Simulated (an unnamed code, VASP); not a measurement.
**Two plane-wave programs on TiAl**

File INCAR:

```
SYSTEM = TiAl
ALGO = Normal
EDIFF = 1E-6
ENCUT = 520
ISIF = 2
ISMEAR = 0
LASPH = .TRUE.
LCHARG = .FALSE.
LREAL = .FALSE.
LWAVE = .FALSE.
NBANDS = 14
NELM = 80
PREC = Accurate
SIGMA = 0.1
```

File KPOINTS:

```
k-points
0
G
  6 6 6
  0 0 0
```

Contents of POSCAR:

```
TiAl
1.0
    3.1790640000      0.0000000000      0.0000000000
    0.0000000000      3.1790640000      0.0000000000
    0.0000000000      0.0000000000      3.1790640000
Ti Al
1 1
Direct
    0.0000000000      0.0000000000      0.0000000000
    0.5000000000      0.5000000000      0.5000000000
```

Input for the unnamed code:

```yaml
crystal:
  lattice:
    - [3.179064, 0.0, 0.0]
    - [0.0, 3.179064, 0.0]
    - [0.0, 0.0, 3.179064]
  atoms:
    - { symbol: Ti, position: [0.0, 0.0, 0.0] }
    - { symbol: Al, position: [0.5, 0.5, 0.5] }
basis:
  ecutwfc: 420
kpoints:
  mp_grid: { grid: [6, 6, 6] }
hamiltonian:
  xc: lda
  pseudopotentials: { kind: paw, paw: { folder: soft_1 } }
scf:
  occupations: { method: gaussian, width: 0.1 }
output:
  forces: true
  stress: true
  eigenvalues: true
```

Alike in both runs: task single point; functional LDA; k mesh 6 × 6 × 6; occupations gaussian, width 0.1 eV; no spin polarisation.

```csv
,VASP,unnamed code
version,VASP 6.6.1,unnamed code
potentials or method,"VASP PAW LDA potentials, release 64 (Ti_sv, Al), cutoff 520 eV","scalar-relativistic, plane waves, PAW"
valence electrons in the cell,15,15
```

```csv
,VASP,unnamed code,unnamed code less VASP
gap on the k mesh at the Fermi level (eV),none,none,-
pressure (GPa),-6.0,-6.1,-0.14
```

LDA's correlation is that of Perdew and Zunger in VASP and of Perdew and Wang (1992) in the unnamed code. A gap of «none» marks a metal or a gap that the smearing closes.

Cost of the runs:

- unnamed code: 0.2 s of wall time on 4 threads of an AMD EPYC 9R45 (Zen 5), started by `dft run input.yaml --threads 4 --pin off --max-ram 10240MiB --backend cpu --events-out ev --progress --plain --runs-dir out`.

Each run was timed once on a shared host, so it is rough. A run may also have computed things that aren't shown. The unnamed code was a development build.
